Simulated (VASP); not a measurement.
Write the native input for VASP 6.6.1 that does the following.

```
Task                   : single point
Functional             : PBEsol
Potentials or basis    : VASP PAW PBE potentials, release 64 (Pa, Sb)
Cutoff                 : 520 eV
k mesh                 : 6 × 6 × 4
Occupations            : gaussian, width 0.05 eV
Spin                   : collinear spin
Starting moments       : [2.0, 0.0] μB
Dipole correction      : no
Further INCAR settings : ALGO = Normal; EDIFF = 1e-06; NBANDS = 20
```

The structure of PaSb lies in POSCAR:

```
PaSb
1.0
    4.4525417965      0.0000000000      0.0000000000
   -2.2262708982      3.8560143072      0.0000000000
    0.0000000000      0.0000000000      4.3454601961
Pa Sb
1 1
Direct
    0.0000000000      0.0000000000      0.0000000000
    0.6666666667      0.3333333333      0.5000000000
```

One way to write it, as run:

INCAR

```
PREC     = Accurate       # precision mode
ENCUT    = 520            # plane-wave cutoff, eV
EDIFF    = 1E-6           # SCF threshold, eV
ISMEAR   = 0              # smearing method
SIGMA    = 0.05           # smearing width, eV
LREAL    = F              # projectors in reciprocal space
LASPH    = T              # aspherical terms in the spheres
NELM     = 150            # most SCF steps
ALGO     = Normal         # electronic algorithm
ISIF     = 2              # what is computed and relaxed
LWAVE    = F              # write WAVECAR
LCHARG   = F              # write CHGCAR
ISPIN    = 2              # spin polarisation
MAGMOM   = 2 0            # initial moments
LORBIT   = 11             # projections on sites
LMAXMIX  = 6              # l up to which the mixer works
GGA      = PS             # functional
NBANDS   = 20             # bands
```

KPOINTS

```
Automatic mesh
0
Gamma
  6 6 4
```

Potentials or basis: VASP PAW PBE potentials, release 64 (Pa, Sb).

Launch:

```sh
$ cat potpaw_PBE.64/Pa/POTCAR potpaw_PBE.64/Sb/POTCAR > POTCAR
$ mpirun -np 1 vasp_std > vasp.out
```

It gave:

* Pressure: -12.6 GPa
* Net moment: 1.78 μB per cell
* Site moments: Pa +1.35; Sb -0.06 μB
* Valence electrons inside the program's atomic spheres: Pa 10.23; Sb 2.45

Caveat: the k points lie up to 0.36 Å⁻¹ apart; the PAW data sets were made with another functional, which shifts forces and pressure a little.

Run time: 37 s on 1 thread of Intel(R) Xeon(R) 6975P-C (Granite Rapids) (shared host), peak memory 0.26 GiB.
